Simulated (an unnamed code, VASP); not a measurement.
## One calculation of ZrS, two programs

INCAR

```
SYSTEM = ZrS
ALGO = Normal
EDIFF = 1E-6
ENCUT = 520
GGA = PS
ISIF = 2
ISMEAR = 0
LASPH = .True.
LCHARG = .False.
LREAL = .False.
LWAVE = .False.
NBANDS = 16
NELM = 80
PREC = Accurate
SIGMA = 0.1
```

The input KPOINTS:

```
k-points
0
Gamma
  14 14 14
  0 0 0
```

File POSCAR:

```
ZrS
1.0
    0.0000000000      2.6337367483      2.6337367483
    2.6337367483      0.0000000000      2.6337367483
    2.6337367483      2.6337367483      0.0000000000
Zr S
1 1
Direct
    0.0000000000      0.0000000000      0.0000000000
    0.5000000000      0.5000000000      0.5000000000
```

Input for the unnamed code:

```yaml
crystal:
  lattice:
    - [0.0, 2.6337367483, 2.6337367483]
    - [2.6337367483, 0.0, 2.6337367483]
    - [2.6337367483, 2.6337367483, 0.0]
  atoms:
    - { symbol: Zr, position: [0.0, 0.0, 0.0] }
    - { symbol: S, position: [0.5, 0.5, 0.5] }
basis:
  ecutwfc: 420
kpoints:
  mp_grid: { grid: [14, 14, 14] }
hamiltonian:
  xc: pbesol
scf:
  occupations: { method: gaussian, width: 0.1 }
output:
  forces: true
  stress: true
  eigenvalues: true
```

Alike in both runs: task single point; functional PBEsol; k mesh 14 × 14 × 14; occupations gaussian, width 0.1 eV; no spin polarisation.

|  | VASP | unnamed code |
| --- | --- | --- |
| version | VASP 6.6.1 | unnamed code |
| potentials or method | VASP PAW PBE potentials, release 64 (Zr_sv, S), cutoff 520 eV | scalar-relativistic, plane waves, PAW |
| valence electrons in the cell | 18 | 18 |

```csv
,VASP,unnamed code,unnamed code less VASP
gap on the k mesh at the Fermi level (eV),none,none,-
pressure (GPa),-7.4,-7.6,-0.19
```

VASP's potentials were made for PBE, not for PBEsol. A gap of «none» marks a metal or a gap that the smearing closes. The functional is the same, so the differences come from potentials, cutoffs and numerics.

How long it took:

- unnamed code: 6.2 s of wall time on 1 thread of an Intel Xeon Platinum 8259CL (Skylake/Cascade Lake), started by `dft run input.yaml --threads 1 --pin off --max-ram 2560MiB --backend cpu --events-out ev --progress --plain --runs-dir out`.

Each time is that of a single run on a shared host, so it is rough. A time includes anything else that the run computed. The unnamed code was a development build. These times show the scale of the cost.
